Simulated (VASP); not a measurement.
AlAs: single point with PBE+D3(BJ)

System: AlAs, a slab with vacuum.

```
CELL_PARAMETERS angstrom
4.03816 0.00000 0.00000
-2.01908 3.49715 0.00000
0.00000 0.00000 18.41728
ATOMIC_POSITIONS crystal
Al 0.33333 0.66667 0.26924
Al 0.00000 0.00000 0.48798
As 0.66667 0.33333 0.24434
As 0.33333 0.66667 0.46308
```

```yaml
Program: VASP 6.6.1
Task: single point
Functional: PBE
Dispersion: D3(BJ)
Potentials_or_basis: VASP PAW PBE potentials, release 64 (Al, As)
Cutoff: 400 eV
k_mesh: 9 × 9 × 1
Occupations: gaussian, width 0.05 eV
Spin: no spin polarisation
```

```yaml
Largest_force: 0.312 eV/Å
Band_gap_on_the_k_mesh: 0.79 eV (least direct gap 1.00 eV)
Dispersion_energy_per_atom: -0.184 eV
```

Forces in eV/Å, atoms in the order of the input:
```
Al   0.000  0.000  0.312
Al   0.000  0.000 -0.048
As   0.000  0.000 -0.014
As   0.000  0.000 -0.249
```

Levels at points of the mesh, in eV from the valence-band top:
| k point | band 5 | band 6 | band 7 | band 8 | band 9 | band 10 | band 11 | band 12 |
| --- | --- | --- | --- | --- | --- | --- | --- | --- |
| (0.00, 0.00, 0.00) | -1.66 | -1.66 | -0.49 | -0.49 | 0.79 | 1.87 | 2.73 | 3.67 |

Run time: 30 s on 1 thread of Intel(R) Xeon(R) 6975P-C (Granite Rapids), with other jobs on the host, peak memory 0.29 GiB.
